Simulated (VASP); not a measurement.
Here is a VASP 6.6.1 calculation.

Contents of INCAR:

```
PREC = Accurate
ENCUT = 400
EDIFF = 1E-6
ISMEAR = 0
SIGMA = 0.03
LREAL = F
LASPH = T
NELM = 120
ALGO = Normal
ISIF = 2
LWAVE = F
LCHARG = F
LDIPOL = T
IDIPOL = 3
DIPOL = 0.5 0.5 0.278
GGA = PS
IVDW = 12
NBANDS = 32
GGA_COMPAT = F
NELMDL = -8
```

The input KPOINTS:

```
regular mesh
0
Gamma
  12 12 1
```

The input POSCAR:

```
Bi2Se3
1.0
    4.0577905033      0.0000000000      0.0000000000
   -2.0288952517      3.5141496591      0.0000000000
    0.0000000000      0.0000000000     37.8399999976
Se Bi
3 2
Direct
    0.6666666667      0.3333333333      0.1852965164
    0.0000000000      0.0000000000      0.2777484144
    0.3333333333      0.6666666667      0.3702003124
    0.3333333333      0.6666666667      0.2270604179
    0.6666666667      0.3333333333      0.3284364109
```

Potentials or basis: VASP PAW PBE potentials, release 64 (Se, Bi_d).

The run is started by

```sh
$ cat potpaw_PBE.64/Se/POTCAR potpaw_PBE.64/Bi_d/POTCAR > POTCAR
$ mpirun -np 1 vasp_std > vasp.out
```

Q: What does it give for the dispersion energy per atom?

A: -0.294 eV.

Q: What does it give for the largest force?

A: 0.020 eV/Å.

Forces in eV/Å, atoms in the order of the input:
```
Se   0.000  0.000 -0.020
Se   0.000  0.000  0.000
Se   0.000  0.000  0.020
Bi   0.000  0.000  0.013
Bi   0.000  0.000 -0.013
```

Caveat: the PAW data sets were made with another functional, which shifts forces and pressure a little.

Cost: the PBEsol+D3(BJ) single point behind this (5 atoms in its input) needed 7.2 min (wall time) on one MPI rank of Intel Xeon 8481C. The host was shared, so the time is rough.
